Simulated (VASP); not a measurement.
# RuS in VASP: notebook, part 2 of 2

VASP 6.6.1.

### 3 Single point, PBE (atom 1 (Ru) moved 0.02 Å along z)

Input file INCAR:

```
PREC = Accurate ; ENCUT = 520
EDIFF = 1E-6 ; ISMEAR = 0
SIGMA = 0.05 ; LREAL = F
LASPH = T ; NELM = 100
ALGO = Normal ; ISIF = 2
LWAVE = F ; LCHARG = T
GGA = PE ; LELF = T
LVHAR = T ; NBANDS = 17
```

Input file KPOINTS:

```
Automatic mesh
0
Gamma
  10 10 10
```

Input file POSCAR:

```
RuS
1.0
    0.0000000000      2.6005202394      2.6005202394
    2.6005202394      0.0000000000      2.6005202394
    2.6005202394      2.6005202394      0.0000000000
Ru S
1 1
Direct
    0.0038453844      0.0038453844     -0.0038453844
    0.2500000000      0.2500000000      0.2500000000
```

Potentials or basis: VASP PAW PBE potentials, release 64 (Ru_pv, S).

On the command line:

```console
$ cat potpaw_PBE.64/Ru_pv/POTCAR potpaw_PBE.64/S/POTCAR > POTCAR
$ mpirun -np 1 vasp_std > vasp.out
```

Run time: 2.4 min. Hardware: 1 thread of AMD EPYC 7R43 (Zen 3), shared host; peak memory 0.19 GiB.

It converged, with:

* Free energy: -13.6565 eV
* Pressure: -0.1 GPa
* Largest force: 0.239 eV/Å
* Band gap on the k mesh: zero (bands 10 and 11 overlap by 2.95 eV)

Forces in eV/Å, atoms in the order of the input:
```
Ru   0.000  0.000 -0.239
S    0.000  0.000  0.239
```

Stress tensor (GPa, compression positive):
```
-0.16  1.21  0.00
 1.21 -0.16  0.00
 0.00  0.00 -0.12
```

Levels at points of the mesh, in eV from the Fermi level:
```
           k point  band 8  band 9  band 10  band 11  band 12  band 13
(0.00, 0.00, 0.00)   -2.09   -2.09     2.12     3.38     3.47     3.55
(0.50, 0.00, 0.00)   -1.75   -1.71    -1.32     1.50     1.55     4.46
(0.00, 0.00, 0.50)   -1.77   -1.72    -1.43     1.38     1.44     4.50
(0.50, 0.50, 0.00)   -2.64   -1.23    -1.04    -0.56    -0.46     6.09
(0.00, 0.50, 0.50)   -2.64   -1.23    -1.04    -0.51    -0.50     6.09
```

Caveat: the cell differs from its parent crystal (atom 1 (Ru) moved 0.02 Å along z).

### 4 Single point, PBE

This run uses another cell than the first one, of 17.58 Å³/atom.

Input file INCAR:

```
SYSTEM = RuS
PREC = Accurate ; ENCUT = 520
EDIFF = 1E-6 ; ISMEAR = 0
SIGMA = 0.05 ; LREAL = .False.
LASPH = .True. ; NELM = 60
ALGO = Normal ; ISIF = 2
LWAVE = .False. ; LCHARG = .False.
GGA = PE ; NBANDS = 17
```

Input file KPOINTS:

```
Automatic mesh
0
Gamma
  10 10 10
  0 0 0
```

Input file POSCAR:

```
RuS
1.0
    0.0000000000      2.6265254418      2.6265254418
    2.6005202394      0.0260052024      2.6005202394
    2.6005202394      2.6005202394      0.0260052024
Ru S
1 1
Direct
    0.0000000000      0.0000000000      0.0000000000
    0.2500000000      0.2500000000      0.2500000000
```

Potentials or basis: VASP PAW PBE potentials, release 64 (Ru_pv, S).

On the command line:

```console
$ cat potpaw_PBE.64/Ru_pv/POTCAR potpaw_PBE.64/S/POTCAR > POTCAR
$ mpirun -np 1 vasp_std > vasp.out
```

OUTCAR:

```text
SYSTEM = RuS
   PREC = Accurate
   ENCUT = 520
   EDIFF = 1E-6
   ISMEAR = 0
   LREAL = .False.
   LASPH = .True.
   NELM = 60
   ISIF = 2
   GGA = PE

 ion  position               nearest neighbor table
   1  0.000  0.000  0.000-   2 2.24   2 2.24   2 2.27   2 2.27
   2  0.250  0.250  0.250-   1 2.24   1 2.24   1 2.27   1 2.27

  LATTYP: Found a body centered orthorhombic cell.
 ALAT       =     3.6409140819
 B/A-ratio  =     1.0202020202
 C/A-ratio  =     1.4284985479

  Lattice vectors:

 A1 = (  -2.6005202394,   2.6005202394,   0.0260052024)
[... 191 lines left out ...]
      6       1.9186      2.00000
[... 457 lines left out ...]
      4      -6.4086      2.00000
      5       1.7702      2.00000
      6       2.1729      2.00000
[... 9 lines left out ...]
     16      17.1229      0.00000
     17      19.2299      0.00000

 [... further k-points ...]
[... 5 lines left out ...]
  --------------------------------------------------------------------------------------
  -------------------------------------------------------------------------------------
  Total       -0.0117515     -0.0310127     -0.0310127      0.0000000     -0.3387487      0.0000000
  in kB       -0.5353472     -1.4128094     -1.4128094      0.0000000    -15.4319564      0.0000000
  external PRESSURE =      -1.1203220 kB  Pullay stress =       0.0000000 kB

 VOLUME and BASIS-vectors are now :
 -----------------------------------------------------------------------------
  energy-cutoff  :      520.00
  volume of cell :       35.17
      direct lattice vectors                 reciprocal lattice vectors
     0.000000000  2.626525442  2.626525442    -0.192269221  0.190365565  0.190365565
     2.600520239  0.026005202  2.600520239     0.192269221 -0.194211334  0.194211334
     2.600520239  2.600520239  0.026005202     0.192269221  0.194211334 -0.194211334

 POSITION                                       TOTAL-FORCE (eV/Angst)
 -----------------------------------------------------------------------------------
      0.00000      0.00000      0.00000         0.267944      0.000000      0.000000
      1.30026      1.31326      1.31326        -0.267944     -0.000000     -0.000000
 -----------------------------------------------------------------------------------
    total drift:                                0.000278     -0.000001     -0.000001

  FREE ENERGIE OF THE ION-ELECTRON SYSTEM (eV)
  ---------------------------------------------------
  free  energy   TOTEN  =       -13.6554498193 eV

  energy  without entropy=      -13.6533677811  energy(sigma->0) =      -13.65440880
```

OSZICAR:

```text
N       E                     dE             d eps       ncg     rms          rms(c)
DAV:   1     0.156815633009E+03    0.15682E+03   -0.11211E+04  5830   0.113E+03
DAV:   2    -0.972305340692E+01   -0.16654E+03   -0.16224E+03  6608   0.317E+02
DAV:   3    -0.140923324010E+02   -0.43693E+01   -0.43366E+01  7507   0.530E+01
DAV:   4    -0.141286956664E+02   -0.36363E-01   -0.36351E-01  6955   0.493E+00
DAV:   5    -0.141293489497E+02   -0.65328E-03   -0.65320E-03  7789   0.606E-01    0.161E+01
DAV:   6    -0.137420410932E+02    0.38731E+00   -0.23400E+00  6219   0.145E+01    0.711E+00
DAV:   7    -0.136680244212E+02    0.74017E-01   -0.42611E-01  6296   0.644E+00    0.531E+00
DAV:   8    -0.136551916360E+02    0.12833E-01   -0.32130E-02  6734   0.166E+00    0.361E-01
DAV:   9    -0.136553130911E+02   -0.12146E-03   -0.17230E-03  7440   0.288E-01    0.206E-01
DAV:  10    -0.136554586920E+02   -0.14560E-03   -0.16312E-04  6296   0.955E-02    0.369E-02
DAV:  11    -0.136554489523E+02    0.97397E-05   -0.27993E-05  7534   0.519E-02    0.102E-02
DAV:  12    -0.136554498193E+02   -0.86695E-06   -0.34041E-06  6330   0.123E-02
   1 F= -.13655450E+02 E0= -.13654409E+02  d E =-.208204E-02
```

stdout:

```text
POSCAR found type information on POSCAR RuS
 POSCAR found :  2 types and       2 ions
 scaLAPACK will be used
 LDA part: xc-table for (Slater+PW92), standard interpolation
 POSCAR, INCAR and KPOINTS ok, starting setup
 FFT: planning ... GRIDC
 FFT: planning ... GRID_SOFT
 FFT: planning ... GRID
 WAVECAR not read
 entering main loop
```

Wall time 2.5 min (1 thread of AMD EPYC 7R43 (Zen 3), shared host); peak memory 0.19 GiB.

What came out:

```yaml
Free_energy: -13.6554 eV
Pressure: -0.1 GPa
Largest_force: 0.268 eV/Å
Band_gap_on_the_k_mesh: zero (bands 10 and 11 overlap by 3.00 eV)
```

Forces in eV/Å, atoms in the order of the input:
```
Ru   0.268  0.000  0.000
S   -0.268  0.000  0.000
```

### 5 Single point, PBE, collinear spin, ferrimagnetic start

This run uses another cell than the first one, of 17.59 Å³/atom.

Input file INCAR:

```
SYSTEM = RuS
PREC = Accurate ; ENCUT = 520
EDIFF = 1E-6 ; ISMEAR = 0
SIGMA = 0.05 ; LREAL = .False.
LASPH = .True. ; NELM = 150
ALGO = Normal ; ISIF = 2
LWAVE = .False. ; LCHARG = .False.
ISPIN = 2 ; MAGMOM = 2 -0.5
LORBIT = 11 ; LMAXMIX = 4
GGA = PE ; NBANDS = 21
```

KPOINTS is that of step 4.

Input file POSCAR:

```
RuS
1.0
    0.0000000000      2.6005202394      2.6005202394
    2.6005202394      0.0000000000      2.6005202394
    2.6005202394      2.6005202394      0.0000000000
Ru S
1 1
Direct
    0.0000000000      0.0000000000      0.0000000000
    0.2500000000      0.2500000000      0.2500000000
```

On the command line:

```console
$ cat potpaw_PBE.64/Ru_pv/POTCAR potpaw_PBE.64/S/POTCAR > POTCAR
$ mpirun -np 1 vasp_std > vasp.out
```

Wall time 2.2 min (1 thread of AMD EPYC 7R43 (Zen 3), shared host); peak memory 0.16 GiB.

Results (log left out):

```yaml
Free_energy: -13.6588 eV
Pressure: -0.2 GPa
Band_gap_on_the_k_mesh: zero (filled and empty bands overlap)
Net_moment: 0.00 μB per cell
Valence_electrons_inside_the_program's_atomic_spheres: Ru 12.77; S 3.65
```

Levels at points of the mesh, in eV from the Fermi level:
Spin up:
```csv
k point,band 8,band 9,band 10,band 11,band 12,band 13
"(0.00, 0.00, 0.00)",-2.09,-2.09,2.13,3.47,3.47,3.47
"(0.50, 0.00, 0.00)",-1.73,-1.73,-1.37,1.47,1.47,4.49
"(0.50, 0.50, 0.00)",-2.63,-1.23,-1.04,-0.50,-0.50,6.09
```
Spin down:
```
           k point  band 7  band 8  band 9  band 10  band 11  band 12  band 13  band 14
(0.00, 0.00, 0.00)   -6.17   -2.09   -2.09     2.13     3.47     3.47     3.47     7.96
(0.50, 0.00, 0.00)   -5.72   -1.73   -1.73    -1.37     1.47     1.47     4.49     8.88
(0.50, 0.50, 0.00)   -4.77   -2.63   -1.23    -1.04    -0.50    -0.50     6.09     7.38
```

Caveat: an empty level that is flat over the whole mesh can mark a ghost state of the potentials, or a narrow d or f band.

### 6 Overview

| spin | cell | gap on the mesh (eV) | pressure (GPa) | largest force (eV/Å) |
| --- | --- | --- | --- | --- |
| off | a = 3.678, b = 3.641, c = 3.641 Å, angles 60.7, 59.7, 59.7°, 2 atoms, atomic positions A | none | 2.9 | - |
| off | a = 3.678 Å, angles 60.0°, 2 atoms, atomic positions B | none | -0.1 | 0.24 |
| off | a = 3.714, b = 3.678, c = 3.678 Å, angles 59.3, 59.7, 59.7°, 2 atoms, atomic positions A | none | -0.1 | 0.27 |
| collinear, ferrimagnetic start | a = 3.678 Å, angles 60.0°, 2 atoms, atomic positions A | none | -0.2 | - |

Alike in all rows: task single point; level PBE; potentials or basis VASP PAW PBE potentials, release 64 (Ru_pv, S); k mesh 10 × 10 × 10; cutoff (eV) 520; smearing gaussian 0.05 eV.

Caveats: an empty level that is flat over the whole mesh can mark a ghost state of the potentials, or a narrow d or f band (at least some runs).

Absolute energies hang on the potentials; compare differences alone.
